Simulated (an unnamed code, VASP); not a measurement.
**In in VASP and in the unnamed code**

INCAR

```
SYSTEM = In
PREC     = Accurate       ! precision mode
ENCUT    = 520            ! plane-wave cutoff, eV
EDIFF    = 1E-8           ! SCF threshold, eV
ISMEAR   = -1             ! smearing method
SIGMA    = 0.05           ! smearing width, eV
LREAL    = .FALSE.        ! projectors in reciprocal space
LASPH    = .TRUE.         ! aspherical terms in the spheres
NELM     = 80             ! most SCF steps
ALGO     = Normal         ! electronic algorithm
ISIF     = 2              ! what is computed and relaxed
LWAVE    = .FALSE.        ! write WAVECAR
LCHARG   = .FALSE.        ! write CHGCAR
GGA      = PS             ! functional
LEFG     = .TRUE.       
NBANDS   = 26             ! bands
```

File KPOINTS:

```
regular mesh
0
G
  14 14 14
  0 0 0
```

The input POSCAR:

```
In
1.0
    1.6696368166      0.9639652655      7.9612393525
   -1.6696368166      0.9639652655      7.9612393525
    0.0000000000     -1.9279305310      7.9612393525
In
3
Direct
    0.0000000000      0.0000000000      0.0000000000
    0.7780122400      0.7780122400      0.7780122400
    0.2219877600      0.2219877600      0.2219877600
```

Input for the unnamed code:

```yaml
crystal:
  lattice:
    - [1.6696368166, 0.9639652655, 7.9612393525]
    - [-1.6696368166, 0.9639652655, 7.9612393525]
    - [0.0, -1.927930531, 7.9612393525]
  atoms:
    - { symbol: In, position: [0.0, 0.0, 0.0] }
    - { symbol: In, position: [0.77801224, 0.77801224, 0.77801224] }
    - { symbol: In, position: [0.22198776, 0.22198776, 0.22198776] }
kpoints:
  mp_grid: { grid: [14, 14, 14] }
scf:
  occupations: { method: fermi_dirac, width: 0.05 }
hamiltonian:
  xc: pbesol
  pseudopotentials: { kind: all_electron, datasets: crystal }
output:
  forces: true
  stress: true
  eigenvalues: true
  efg: { contact_densities: true }
```

Change from the starting cell: zz strain of -3 %, crystal datasets.

Alike in both runs: task electric field gradients; functional PBEsol; k mesh 14 × 14 × 14; occupations fermi-dirac, width 0.05 eV; no spin polarisation.

```csv
,VASP,unnamed code
version,VASP 6.6.1,unnamed code
potentials or method,"VASP PAW PBE potentials, release 64 (In_d), cutoff 520 eV","all-electron PAW with datasets made for the crystal, scalar-relativistic"
```

|  | VASP | unnamed code | unnamed code less VASP |
| --- | --- | --- | --- |
| pressure (GPa) | 0.1 | 0.1 | +0.04 |
| traceless stress, the component that is largest in VASP (GPa) | 0.58 | 0.57 | -0.002 |
| rms of the force components (eV/Å) | 0.011 | 0.011 | +0.0002 |
| size of Vzz on the site where it differs most (V/Å²) | 7.7 | 7.4 | -0.29 |

VASP's potentials were made for PBE, not for PBEsol. Atom by atom the forces differ by 0.000 eV/Å (rms over components). The unnamed code ran all-electron here, and VASP with PAW potentials.

Time and hardware:

|  | VASP | unnamed code |
| --- | --- | --- |
| wall time | not given | 60 s |
| run on | 1 core | 1 thread |
| processor | Intel Xeon 8259CL | Arm Neoverse V2 |
| launch command | `mpirun -np 1 vasp_std > vasp.out` | `dft run input.yaml --threads 1 --pin off --max-ram 6144MiB --backend cpu --events-out ev --progress --plain --runs-dir out` |

Each time is that of a single run on a host shared with other jobs, which can slow it. A run may also have computed things that aren't shown. The unnamed code was a development build. These times show the scale of the cost.
